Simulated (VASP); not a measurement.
Input of a VASP 6.6.1 run:

File INCAR:

```
ALGO     = Normal         # electronic algorithm
EDIFF    = 1E-6           # SCF threshold, eV
ENCUT    = 520            # plane-wave cutoff, eV
GGA      = PE             # functional
ISIF     = 2              # what is computed and relaxed
ISMEAR   = 0              # smearing method
LASPH    = T              # aspherical terms in the spheres
LCHARG   = T              # write CHGCAR
LELF     = T              # ELF
LREAL    = F              # projectors in reciprocal space
LVHAR    = T            
LWAVE    = F              # write WAVECAR
NBANDS   = 56             # bands
NELM     = 60             # most SCF steps
PREC     = Accurate       # precision mode
SIGMA    = 0.1            # smearing width, eV
```

KPOINTS

```
k-points
0
Gamma
  2 2 2
```

Contents of POSCAR:

```
BeZn2Te3
1.0
    0.0000000000      0.0000000000     -6.9632839798
    6.3470448746     -3.6670712442      0.0000000000
   -6.3470448746     -3.6670712442      0.0000000000
Be Zn Te
2 4 6
Direct
    0.9984377501      0.8403291975      0.8403291975
    0.4984377501      0.1596708025      0.1596708025
    0.0012408905      0.1675530772      0.4940503806
    0.0012408905      0.4940503806      0.1675530772
    0.5012408905      0.5059496194      0.8324469228
    0.5012408905      0.8324469228      0.5059496194
    0.8554249523      0.1469892124      0.1469892124
    0.8843277584      0.5206296957      0.8343258645
    0.8843277584      0.8343258645      0.5206296957
    0.3554249523      0.8530107876      0.8530107876
    0.3843277584      0.1656741355      0.4793703043
    0.3843277584      0.4793703043      0.1656741355
```

Potentials or basis: VASP PAW PBE potentials, release 64 (Be, Zn, Te).

The run is started by

```console
$ cat potpaw_PBE.64/Be/POTCAR potpaw_PBE.64/Zn/POTCAR potpaw_PBE.64/Te/POTCAR > POTCAR
$ mpirun -np 1 vasp_std > vasp.out
```

(1) Estimate the pressure.

(2) Estimate the band gap on the k mesh.

## Answers

(1) 0.1 GPa.

(2) 1.74 eV.

Caveat: the k points lie up to 0.49 Å⁻¹ apart; spin-orbit coupling is left out, which moves the levels of the heavy elements.

The PBE single point behind this (12 atoms in its input) needed 3.1 min of wall time on one MPI rank of Intel Xeon 8481C. The host was shared with other jobs.
